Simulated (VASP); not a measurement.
# HfN (NiAs type) (P6_3/mmc) in VASP: relaxation of cell and atoms with PBE

Aim: the relaxation of cell and atoms of HfN (NiAs type) with PBE.

Everything below comes from runs of VASP 6.6.1. Logs are shortened: lines on timing, memory, paths and dates and some standing lists are left out, and cuts for length are marked.

**1. The cell of the first run**

The structure is hexagonal, space group P6_3/mmc (No. 194). The conventional cell has a = 3.272 Å, b = 3.272 Å, c = 5.072 Å, α = 90.00°, β = 90.00°, γ = 120.00°. Hf (site symmetry -3m) has 6 N at 2.28 Å and 2 Hf at 2.54 Å within 3.0 Å. Within 3.0 Å of N (site symmetry -6m2) lie 6 Hf at 2.28 Å.

**2. Relaxation of cell and atoms, PBE, target pressure 0.0059 GPa, at which the enthalpy is minimised**

File INCAR:

```
SYSTEM = HfN
  ALGO = Normal
  EDIFF = 1E-6
  EDIFFG = -0.005
  ENCUT = 600
  GGA = PE
  IBRION = 2
  ISIF = 3
  ISMEAR = -1
  LASPH = .TRUE.
  LCHARG = .FALSE.
  LREAL = .FALSE.
  LWAVE = .FALSE.
  NELM = 80
  NSW = 60
  PREC = Accurate
  PSTRESS = 0.059
  SIGMA = 0.05
```

File KPOINTS:

```
k-points
0
G
  10 10 6
  0 0 0
```

File POSCAR:

```
HfN
1.0
    3.2721884675      0.0000000000      0.0000000000
   -1.6360942337      2.8337983388      0.0000000000
    0.0000000000      0.0000000000      5.0718921246
Hf N
2 2
Direct
    0.0000000000      0.0000000000      0.0000000000
    0.0000000000      0.0000000000      0.5000000000
    0.3333333333      0.6666666667      0.2500000000
    0.6666666667      0.3333333333      0.7500000000
```

Potentials or basis: VASP PAW PBE potentials, release 64 (Hf_pv, N).

The run is started by

```sh
$ cat potpaw_PBE.64/Hf_pv/POTCAR potpaw_PBE.64/N/POTCAR > POTCAR
$ mpirun -np 1 vasp_std > vasp.out
```

OUTCAR:

```text
SYSTEM = HfN
   EDIFF = 1E-6
   EDIFFG = -0.005
   ENCUT = 600
   GGA = PE
   IBRION = 2
   ISIF = 3
   ISMEAR = -1
   LASPH = .TRUE.
   LREAL = .FALSE.
   NELM = 80
   NSW = 60
   PREC = Accurate
   PSTRESS = 0.059

 ion  position               nearest neighbor table
   1  0.000  0.000  0.000-   3 2.28   4 2.28   3 2.28   4 2.28   4 2.28   3 2.28   2 2.54   2 2.54

   2  0.000  0.000  0.500-   3 2.28   4 2.28   3 2.28   4 2.28   4 2.28   3 2.28   1 2.54   1 2.54

   3  0.333  0.667  0.250-   1 2.28   2 2.28   1 2.28   2 2.28   1 2.28   2 2.28
   4  0.667  0.333  0.750-   1 2.28   2 2.28   1 2.28   2 2.28   1 2.28   2 2.28

  LATTYP: Found a hexagonal cell.
 ALAT       =     3.2721884675
 C/A-ratio  =     1.5500000000

  Lattice vectors:

 A1 = (   3.2721884675,   0.0000000000,   0.0000000000)
 A2 = (  -1.6360942337,   2.8337983388,   0.0000000000)
 A3 = (   0.0000000000,   0.0000000000,   5.0718921246)

Analysis of symmetry for initial positions (statically):
=====================================================================
 Subroutine PRICEL returns:
 Original cell was already a primitive cell.

 Routine SETGRP: Setting up the symmetry group for a
 hexagonal supercell.

 Subroutine GETGRP returns: Found 24 space group operations
 (whereof 12 operations were pure point group operations)
 out of a pool of 24 trial point group operations.

The static configuration has the point symmetry D_3d.
 The point group associated with its full space group is D_6h.

Analysis of symmetry for dynamics (positions and initial velocities):
=====================================================================
 Subroutine PRICEL returns:
 Original cell was already a primitive cell.

 Routine SETGRP: Setting up the symmetry group for a
 hexagonal supercell.

 Subroutine GETGRP returns: Found 24 space group operations
 (whereof 12 operations were pure point group operations)
 out of a pool of 24 trial point group operations.

The dynamic configuration has the point symmetry D_3d.
 The point group associated with its full space group is D_6h.

 Subroutine INISYM returns: Found 24 space group operations
 (whereof 12 operations are pure point group operations),
 and found     1 'primitive' translations

----------------------------------------------------------------------------------------

                                     Primitive cell

  volume of cell :      47.0302

  direct lattice vectors                    reciprocal lattice vectors
     3.272188467  0.000000000  0.000000000     0.305605869  0.176441631  0.000000000
    -1.636094234  2.833798339  0.000000000     0.000000000  0.352883261  0.000000000
     0.000000000  0.000000000  5.071892125     0.000000000  0.000000000  0.197165077

  length of vectors
     3.272188467  3.272188467  5.071892125     0.352883261  0.352883261  0.197165077

  position of ions in fractional coordinates (direct lattice)
     0.000000000  0.000000000  0.000000000
     0.000000000  0.000000000  0.500000000
     0.333333333  0.666666667  0.250000000
     0.666666667  0.333333333  0.750000000

  ion indices of the primitive-cell ions
   primitive index   ion index
                 1           1
                 2           2
                 3           3
                 4           4

----------------------------------------------------------------------------------------

 KPOINTS: k-points

Automatic generation of k-mesh.
 Grid dimensions read from file:
 generate k-points for:   10   10    6

 Generating k-lattice:

  Cartesian coordinates                     Fractional coordinates (reciprocal lattice)
     0.030560587  0.017644163  0.000000000     0.100000000  0.000000000  0.000000000
     0.000000000  0.035288326  0.000000000     0.000000000  0.100000000  0.000000000
     0.000000000  0.000000000  0.032860846     0.000000000  0.000000000  0.166666667

  Length of vectors
     0.035288326  0.035288326  0.032860846

  Shift w.r.t. Gamma in fractional coordinates (k-lattice)
     0.000000000  0.000000000  0.000000000

 Subroutine IBZKPT returns following result:
 ===========================================

 Found     56 irreducible k-points:

 Following reciprocal coordinates:
            Coordinates               Weight
  0.000000  0.000000  0.000000      1.000000
  0.100000 -0.000000  0.000000      6.000000
  0.200000 -0.000000  0.000000      6.000000
  0.300000  0.000000  0.000000      6.000000
  0.400000  0.000000  0.000000      6.000000
  0.500000  0.000000  0.000000      3.000000
[... 16 lines left out ...]
  0.300000  0.100000  0.166667     24.000000
  0.400000  0.100000  0.166667     24.000000
 [... further k-points ...]
   k-points           NKPTS =     56   k-points in BZ     NKDIM =     56   number of bands    NBANDS=     19
   number of dos      NEDOS =    301   number of ions     NIONS =      4
   total plane-waves  NPLWV =  32928
   dimension x,y,z NGX =    28 NGY =   28 NGZ =   42
   dimension x,y,z NGXF=    56 NGYF=   56 NGZF=   84
   ions per type =               2   2
   NGX,Y,Z   is equivalent  to a cutoff of  14.23, 14.23, 13.77 a.u.
   NGXF,Y,Z  is equivalent  to a cutoff of  28.45, 28.45, 27.53 a.u.
 SYSTEM =  HfN
   PREC   = accura    normal or accurate (medium, high low for compatibility)
   ISTART =      0    job   : 0-new  1-cont  2-samecut
   ICHARG =      2    charge: 1-file 2-atom 10-const
   ISPIN  =      1    spin polarized calculation?
   LNONCOLLINEAR =      F non collinear calculations
   LSORBIT =      F    spin-orbit coupling
   LASPH  =      T    aspherical Exc in radial PAW
   ENCUT  =  600.0 eV  44.10 Ry    6.64 a.u.   6.54  6.54 10.13*2*pi/ulx,y,z
   NELM   =     80;   NELMIN=  2; NELMDL= -5     # of ELM steps
   EDIFF  = 0.1E-05   stopping-criterion for ELM
   LREAL  =      F    real-space projection
   EDIFFG = -.5E-02   stopping-criterion for IOM
   NSW    =     60    number of steps for IOM
   IBRION =      2    ionic relax: 0-MD 1-quasi-New 2-CG
   NFREE  =      1    steps in history (QN), initial steepest desc. (CG)
   ISIF   =      3    stress and relaxation
   ISYM   =      2    0-nonsym 1-usesym 2-fastsym
   POTIM  = 0.5000    time-step for ionic-motion
   TEBEG  =    0.0;   TEEND  =   0.0 temperature during run
   PSTRESS=    0.1 pullay stress
   NELECT =      30.0000    total number of electrons
   NUPDOWN=      -1.0000    fix difference up-down
   EMIN   =  10.00;   EMAX   =-10.00  energy-range for DOS
   EFERMI =   0.00;   METHOD = LEGACY
   ISMEAR =    -1;   SIGMA  =   0.05  broadening in eV -4-tet -1-fermi 0-gaus
   EFERMI_NEDOS =   21; number of points for ismear=-14 and -15
   IALGO  =     38    algorithm
   IMIX   =      4    mixing-type and parameters
     AMIX     =   0.40;   BMIX     =  1.00
     AMIX_MAG =   1.60;   BMIX_MAG =  1.00
  volume/ion in A,a.u.               =      11.76        79.34
  Fermi-wavevector in a.u.,A,eV,Ry     =   1.409255  2.663105 27.021155  1.985999
  Thomas-Fermi vector in A             =   2.531329
   LORBIT       =      0    0 simple, 1 ext, 2 COOP (PROOUT), +10 PAW based schemes
   GGA     = PE    functional components
   LHFCALC =     F    Hartree Fock is set to
   AEXX    =    0.0000 exact exchange contribution
   IVDW    =     0    specifies the selected vdW correction
   LEPSILON=     F    determine dielectric tensor
   LRPA    =     F    only Hartree local field effects (RPA)
 conjugate gradient relaxation of ions
 non-spin polarized calculation
  energy-cutoff  :      600.00
  volume of cell :       47.03
 maximum number of plane-waves:      1604
 NGX is ok and might be reduce to    28

--------------------------------------- Ionic step        1  -------------------------------------------

 number of electron      30.0000002 magnetization

 Free energy of the ion-electron system (eV)
  ---------------------------------------------------
  ext. energy  EPLUGINS =         0.00000000
  ---------------------------------------------------
  free energy    TOTEN  =       -41.19717399 eV

  energy without entropy =      -41.18359187  energy(sigma->0) =      -41.19038293

------------------------ aborting loop because EDIFF is reached ----------------------------------------

  FORCE on cell =-STRESS in cart. coord.  units (eV):
  Direction    XX          YY          ZZ          XY          YZ          ZX
  --------------------------------------------------------------------------------------
  -------------------------------------------------------------------------------------
  Total       -1.0811154     -1.0811154     16.1754407     -0.0000000      0.0000000     -0.0000000
  in kB      -36.8303104    -36.8303104    551.0480190     -0.0000000      0.0000000     -0.0000000
  external PRESSURE =     159.0701327 kB  Pullay stress =       0.0590000 kB

 VOLUME and BASIS-vectors are now :
 -----------------------------------------------------------------------------
  energy-cutoff  :      600.00
  volume of cell :       47.03
      direct lattice vectors                 reciprocal lattice vectors
     3.272188467  0.000000000  0.000000000     0.305605869  0.176441631  0.000000000
    -1.636094234  2.833798339  0.000000000     0.000000000  0.352883261  0.000000000
     0.000000000  0.000000000  5.071892125     0.000000000  0.000000000  0.197165077
[... 290 lines left out ...]
  FREE ENERGIE OF THE ION-ELECTRON SYSTEM (eV)
  ---------------------------------------------------
  free  energy   TOTEN  =       -42.1076410022 eV

  energy  without entropy=      -42.0953756628  energy(sigma->0) =      -42.10150833

  enthalpy is  TOTEN    =       -42.1058541148 eV   P V=        0.0017868875

--------------------------------------- Ionic step        9  -------------------------------------------

 number of electron      30.0000001 magnetization

 Free energy of the ion-electron system (eV)
  ---------------------------------------------------
  ext. energy  EPLUGINS =         0.00000000
  ---------------------------------------------------
  free energy    TOTEN  =       -42.10764395 eV

  energy without entropy =      -42.09541468  energy(sigma->0) =      -42.10152931

 E-fermi :   7.5787     XC(G=0): -12.4066

 val. band max:        7.5270118940   @ k =   0.4000   0.0000   0.3333
 cond. band min:       7.5942267801   @ k =   0.2000   0.2000   0.5000
 fundamental gap:      0.0672148861
 Fermi energy:         7.5786857903

 k-point     1 :       0.0000    0.0000    0.0000
  band No.  band energies     occupation
      1     -24.4153      2.00000
      2     -23.4892      2.00000
      3     -23.4892      2.00000
      4     -23.3520      2.00000
      5     -23.3520      2.00000
      6     -23.0544      2.00000
[... 11 lines left out ...]
     18       8.4228      0.00000
     19       8.4228      0.00000
[... 485 lines left out ...]
 k-point    24 :       0.4000    0.1000    0.1667
  band No.  band energies     occupation
      1     -24.2425      2.00000
      2     -24.1099      2.00000
      3     -24.0209      2.00000
      4     -23.7022      2.00000
      5     -23.5577      2.00000
      6     -23.0476      2.00000
[... 11 lines left out ...]
     18      11.6392      0.00000
     19      11.9758      0.00000

 [... further k-points ...]
[... 5 lines left out ...]
  --------------------------------------------------------------------------------------
  -------------------------------------------------------------------------------------
  Total       -0.0059909     -0.0059909     -0.0154516     -0.0000000      0.0000000      0.0000000
  in kB       -0.1977496     -0.1977496     -0.5100365     -0.0000000      0.0000000      0.0000000
  external PRESSURE =      -0.3608452 kB  Pullay stress =       0.0590000 kB

 VOLUME and BASIS-vectors are now :
 -----------------------------------------------------------------------------
  energy-cutoff  :      600.00
  volume of cell :       48.54
      direct lattice vectors                 reciprocal lattice vectors
     3.150382068 -0.000000000  0.000000000     0.317421817  0.183263571 -0.000000000
    -1.575191034  2.728310903  0.000000000     0.000000000  0.366527143 -0.000000000
    -0.000000000  0.000000000  5.647110544    -0.000000000 -0.000000000  0.177081711

 POSITION                                       TOTAL-FORCE (eV/Angst)
 -----------------------------------------------------------------------------------
     -0.00000      0.00000      5.64711        -0.000000     -0.000000      0.000000
     -0.00000      0.00000      2.82356         0.000000     -0.000000      0.000000
     -0.00000      1.81887      1.41178         0.000000     -0.000000      0.000000
      1.57519      0.90944      4.23533        -0.000000      0.000000     -0.000000
 -----------------------------------------------------------------------------------
    total drift:                                0.000000     -0.000000      0.000000

  FREE ENERGIE OF THE ION-ELECTRON SYSTEM (eV)
  ---------------------------------------------------
  free  energy   TOTEN  =       -42.1076439452 eV

  energy  without entropy=      -42.0954146834  energy(sigma->0) =      -42.10152931

  enthalpy is  TOTEN    =       -42.1058565326 eV   P V=        0.0017874126

 reached required accuracy - stopping structural energy minimisation
```

Wall time 2.5 min (1 thread of Intel Xeon 6975P-C (Granite Rapids), shared host); peak memory 0.23 GiB.

Results:

```
Free energy                                                : -42.1076 eV
Relaxed volume                                             : 12.13 Å³/atom
Relaxed cell                                               : a = 3.150 Å, b = 3.150 Å, c = 5.647 Å, α = 90.00°, β = 90.00°, γ = 120.00°
Space group after relaxing (to 0.1 Å)                      : P6_3/mmc (No. 194)
Energy change on relaxing (the run minimises the enthalpy) : -227.6 meV/atom
Ionic steps                                                : 9
Pressure after relaxing                                    : 0.0 GPa
Band gap on the k mesh                                     : zero (bands 15 and 16 overlap by 1.51 eV)
```

Step by step:
```tsv
step	energy change (eV)	largest force (eV/Å)	pressure (GPa)	volume (Å³)
1	0.0000	0.0000	15.91	47.03
2	-0.3077	0.0000	-23.68	54.75
3	-0.7656	0.0000	-10.77	51.23
4	-0.8238	0.0000	7.74	46.97
5	-0.9081	0.0000	-1.39	48.78
6	-0.9088	0.0000	1.27	48.30
7	-0.9105	0.0000	0.06	48.52
8	-0.9105	0.0000	0.04	48.52
9	-0.9105	0.0000	-0.03	48.54
```

Final structure:
```
Hf N
1.0
     3.15038    0.00000    0.00000
    -1.57519    2.72831    0.00000
     0.00000    0.00000    5.64711
Hf N
2 2
Direct
  0.00000 0.00000 0.00000
  0.00000 0.00000 0.50000
  0.33333 0.66667 0.25000
  0.66667 0.33333 0.75000
```

Caveat: the cell is relaxed towards a set pressure, so the run minimises the enthalpy, not the energy; spin-orbit coupling is left out, which moves the levels of the heavy elements.

The gap in the log of VASP goes by the Fermi energy; the results here count the filled bands.